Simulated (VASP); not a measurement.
Here is a VASP 6.6.1 calculation.

Contents of INCAR:

```
SYSTEM = WSe2
PREC     = Accurate       ! precision mode
ENCUT    = 400            ! plane-wave cutoff, eV
EDIFF    = 1E-6           ! SCF threshold, eV
ISMEAR   = 0              ! smearing method
SIGMA    = 0.02           ! smearing width, eV
LREAL    = .FALSE.        ! projectors in reciprocal space
LASPH    = .TRUE.         ! aspherical terms in the spheres
NELM     = 120            ! most SCF steps
ALGO     = Normal         ! electronic algorithm
ISIF     = 2              ! what is computed and relaxed
LWAVE    = .FALSE.        ! write WAVECAR
LCHARG   = .FALSE.        ! write CHGCAR
LDIPOL   = .TRUE.       
IDIPOL   = 3            
DIPOL    = 0.5 0.5 0.500
GGA      = PE             ! functional
IVDW     = 12             ! dispersion correction
NBANDS   = 20             ! bands
GGA_COMPAT= .FALSE.      
NELMDL   = -8
```

File KPOINTS:

```
Automatic mesh
0
G
  9 9 1
  0 0 0
```

POSCAR

```
WSe2
1.0
    3.2860000000      0.0000000000      0.0000000000
   -1.6430000000      2.8457594768      0.0000000000
    0.0000000000      0.0000000000     32.0000000000
W Se
1 2
Direct
    0.0000000000      0.0000000000      0.5000000000
    0.3333333333      0.6666666667      0.5508125000
    0.3333333333      0.6666666667      0.4491875000
```

Potentials or basis: VASP PAW PBE potentials, release 64 (W_sv, Se).

Run with:

```bash
$ cat potpaw_PBE.64/W_sv/POTCAR potpaw_PBE.64/Se/POTCAR > POTCAR
$ mpirun -np 1 vasp_std > vasp.out
```

Q: Predict the dispersion energy per atom.

A: -0.342 eV.

Q: Estimate the band gap on the k mesh.

A: 1.54 eV.

Q: Estimate the largest force.

A: 1.154 eV/Å.

Forces in eV/Å, atoms in the order of the input:
```
W    0.000  0.000  0.000
Se   0.000  0.000  1.154
Se   0.000  0.000 -1.154
```

Caveat: spin-orbit coupling is left out, which moves the levels of the heavy elements.

The PBE+D3(BJ) single point behind this (3 atoms in its input) needed 73 s of wall time on one MPI rank of Intel Xeon 8481C. The host was shared with other jobs.
